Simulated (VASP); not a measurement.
# Cs (Fm-3m) in VASP: elastic constants with PBEsol

Aim: the elastic constants of Cs with PBEsol.

All numbers are computed with VASP 6.6.1; they aren't measurements. Logs are shortened: lines on timing, memory, paths and dates and some standing lists are left out, and cuts for length are marked.

## Step 1: The cell of the first run

It takes space group Fm-3m (No. 225, cubic). The conventional cell has a = 7.897 Å, b = 7.897 Å, c = 7.897 Å, α = 90.00°, β = 90.00°, γ = 90.00°.

This isn't the form of Cs at room conditions, which is bcc.

## Step 2: Elastic constants, PBEsol

File INCAR:

```
SYSTEM = Cs
PREC = Accurate ; ENCUT = 600
EDIFF = 1E-8 ; ISMEAR = -1
SIGMA = 0.05 ; LREAL = .FALSE.
LASPH = .TRUE. ; NELM = 80
ALGO = Fast ; ISIF = 3
LWAVE = .FALSE. ; LCHARG = .FALSE.
GGA = PS ; NBANDS = 10
IBRION = 6 ; NFREE = 2
POTIM = 0.015 ; NSW = 1
```

File KPOINTS:

```
regular mesh
0
G
  6 6 6
  0 0 0
```

File POSCAR:

```
Cs
1.0
    0.0000000000      3.9483357400      3.9483357400
    3.9483357400      0.0000000000      3.9483357400
    3.9483357400      3.9483357400      0.0000000000
Cs
1
Direct
    0.0000000000      0.0000000000      0.0000000000
```

Potentials or basis: VASP PAW PBE potentials, release 64 (Cs_sv).

Launch:

```
> cat potpaw_PBE.64/Cs_sv/POTCAR > POTCAR
> mpirun -np 1 vasp_std > vasp.out
```

OUTCAR:

```text
SYSTEM = Cs
   PREC = Accurate
   ENCUT = 600
   EDIFF = 1E-8
   ISMEAR = -1
   LREAL = .FALSE.
   LASPH = .TRUE.
   NELM = 80
   ISIF = 3
   GGA = PS
   IBRION = 6
   NFREE = 2
   POTIM = 0.015
   NSW = 1

 ion  position               nearest neighbor table
   1  0.000  0.000  0.000-

  LATTYP: Found a face centered cubic cell.
 ALAT       =     7.8966714800

  Lattice vectors:

 A1 = (   0.0000000000,   3.9483357400,   3.9483357400)
 A2 = (   3.9483357400,   0.0000000000,   3.9483357400)
 A3 = (   3.9483357400,   3.9483357400,   0.0000000000)

Analysis of symmetry for initial positions (statically):
=====================================================================
 Subroutine PRICEL returns:
 Original cell was already a primitive cell.

 Routine SETGRP: Setting up the symmetry group for a
 face centered cubic supercell.

 Subroutine GETGRP returns: Found 48 space group operations
 (whereof 48 operations were pure point group operations)
 out of a pool of 48 trial point group operations.

The static configuration has the point symmetry O_h .

Analysis of symmetry for dynamics (positions and initial velocities):
=====================================================================
 Subroutine PRICEL returns:
 Original cell was already a primitive cell.

 Routine SETGRP: Setting up the symmetry group for a
 face centered cubic supercell.

 Subroutine GETGRP returns: Found 48 space group operations
 (whereof 48 operations were pure point group operations)
 out of a pool of 48 trial point group operations.

The dynamic configuration has the point symmetry O_h .

 Subroutine INISYM returns: Found 48 space group operations
 (whereof 48 operations are pure point group operations),
 and found     1 'primitive' translations

----------------------------------------------------------------------------------------

                                     Primitive cell

  volume of cell :     123.1040

[... 233 lines left out ...]

 number of electron       9.0000001 magnetization

------------------------ aborting loop because EDIFF is reached ----------------------------------------
[... 65 lines left out ...]
--------------------------------------- Ionic step       15  -------------------------------------------

 number of electron       9.0000000 magnetization

 Free energy of the ion-electron system (eV)
  ---------------------------------------------------
  ext. energy  EPLUGINS =         0.00000000
  ---------------------------------------------------
  free energy    TOTEN  =        -0.92928212 eV

  energy without entropy =       -0.91531632  energy(sigma->0) =       -0.92229922

 E-fermi :   0.1890     XC(G=0):  -5.3023

 val. band max:        0.1452253145   @ k =   0.5000   0.3333   0.1667
 cond. band min:       0.2011995595   @ k =   0.5000   0.0000   0.0000
 fundamental gap:      0.0559742450
 Fermi energy:         0.1890445903

 k-point     1 :       0.0000    0.0000    0.0000
  band No.  band energies     occupation
      1     -23.6705      2.00000
      2     -10.4002      2.00000
      3     -10.4002      2.00000
      4     -10.4002      2.00000
      5      -1.3988      2.00000
      6       2.6337      0.00000
      7       2.6337      0.00000
      8       2.6337      0.00000
      9       3.6638      0.00000
     10       3.6638      0.00000
[... 221 lines left out ...]
  FREE ENERGIE OF THE ION-ELECTRON SYSTEM (eV)
  ---------------------------------------------------
  free  energy   TOTEN  =        -0.9292821150 eV

  energy  without entropy=       -0.9153163191  energy(sigma->0) =       -0.92229922

 INTERNAL STRAIN TENSORS FROM STRAINED CELLS
 ============================================

 INTERNAL STRAIN TENSOR FOR ION    1 for displacements in x,y,z  (eV/Angst):
          X           Y           Z          XY          YZ          ZX
  --------------------------------------------------------------------------------
  x     0.00000     0.00000    -0.00000     0.00000     0.00000     0.00000
  y     0.00000     0.00000     0.00000     0.00000     0.00000     0.00000
  z     0.00000    -0.00000     0.00000     0.00000    -0.00000    -0.00000

 INTERNAL STRAIN TENSORS FROM DISPLACED ATOMS
 ============================================

 INTERNAL STRAIN TENSOR FOR ION    1 for displacements in x,y,z  (eV/Angst):
          X           Y           Z          XY          YZ          ZX
  --------------------------------------------------------------------------------
  x     0.00000     0.00000     0.00000     0.00000     0.00000     0.00000
  y     0.00000     0.00000     0.00000     0.00000     0.00000     0.00000
  z     0.00000     0.00000     0.00000     0.00000     0.00000     0.00000

 Eigenvectors and eigenvalues of the dynamical matrix
 ----------------------------------------------------

   1 f/i=    0.000000 THz     0.000000 2PiTHz    0.000000 cm-1     0.000000 meV
             X         Y         Z           dx          dy          dz
      0.000000  0.000000  0.000000     0.707107    0.707107    0.000000

   2 f/i=    0.000000 THz     0.000000 2PiTHz    0.000000 cm-1     0.000000 meV
             X         Y         Z           dx          dy          dz
      0.000000  0.000000  0.000000     0.707107   -0.707107    0.000000

   3 f/i=    0.000000 THz     0.000000 2PiTHz    0.000000 cm-1     0.000000 meV
             X         Y         Z           dx          dy          dz
      0.000000  0.000000  0.000000     0.000000    0.000000    1.000000

--------------------------------------------------------------------------------------------------------

 ELASTIC MODULI CONTR FROM IONIC RELAXATION (kBar)
 Direction    XX          YY          ZZ          XY          YZ          ZX
 --------------------------------------------------------------------------------
 XX           0.0000      0.0000      0.0000      0.0000      0.0000      0.0000
 YY           0.0000      0.0000      0.0000      0.0000      0.0000      0.0000
 ZZ           0.0000      0.0000      0.0000      0.0000      0.0000      0.0000
 XY           0.0000      0.0000      0.0000      0.0000      0.0000      0.0000
 YZ           0.0000      0.0000      0.0000      0.0000      0.0000      0.0000
 ZX           0.0000      0.0000      0.0000      0.0000      0.0000      0.0000
 --------------------------------------------------------------------------------

 TOTAL ELASTIC MODULI (kBar)
 Direction    XX          YY          ZZ          XY          YZ          ZX
 --------------------------------------------------------------------------------
 XX          17.0489     15.5854     15.5854     -0.0000      0.0000     -0.0000
 YY          15.5854     17.0489     15.5854     -0.0000     -0.0000     -0.0000
 ZZ          15.5854     15.5854     17.0489     -0.0000      0.0000     -0.0000
 XY          -0.0000     -0.0000     -0.0000      8.4982      0.0000     -0.0000
 YZ           0.0000     -0.0000      0.0000      0.0000      8.4982      0.0000
 ZX          -0.0000     -0.0000     -0.0000     -0.0000      0.0000      8.4982
 --------------------------------------------------------------------------------
```

Wall time 12 min (1 thread of Intel Xeon Platinum 8488C (Sapphire Rapids), shared host); peak memory 0.44 GiB.

Results:

```
Elastic constants C11, C12, C44 : 2, 1, 1 GPa
Voigt bulk modulus              : 1 GPa
```

Elastic tensor in Voigt notation (GPa, in the Cartesian axes of the cell as first typed):
```
2 1 1 0 0 0
1 2 1 0 0 0
1 1 2 0 0 0
0 0 0 1 0 0
0 0 0 0 1 0
0 0 0 0 0 1
```

Clamped-ion elastic tensor (GPa):
```
2 1 1 0 0 0
1 2 1 0 0 0
1 1 2 0 0 0
0 0 0 1 0 0
0 0 0 0 1 0
0 0 0 0 0 1
```

Note on the elastic constants: the cell is under a tension of 0.19 GPa (a pressure of −0.19 GPa), the mean of the first three numbers on the first "in kB" line of OUTCAR. By convention, VASP's IBRION = 6 tables give the curvature of the energy in logarithmic strain, while the moduli and stability follow from the slopes of stress against strain. In a stressed cell the two differ by the pressure in the nine constants of the upper-left block (C11, C12, …, C33). So 0.19 GPa was taken from those nine, and the others, such as C44, are unchanged. The table in the OUTCAR excerpt is as VASP printed it.

Caveat: the PAW data sets were made with another functional, which shifts forces and pressure a little; spin-orbit coupling is left out, which moves the levels of the heavy elements.
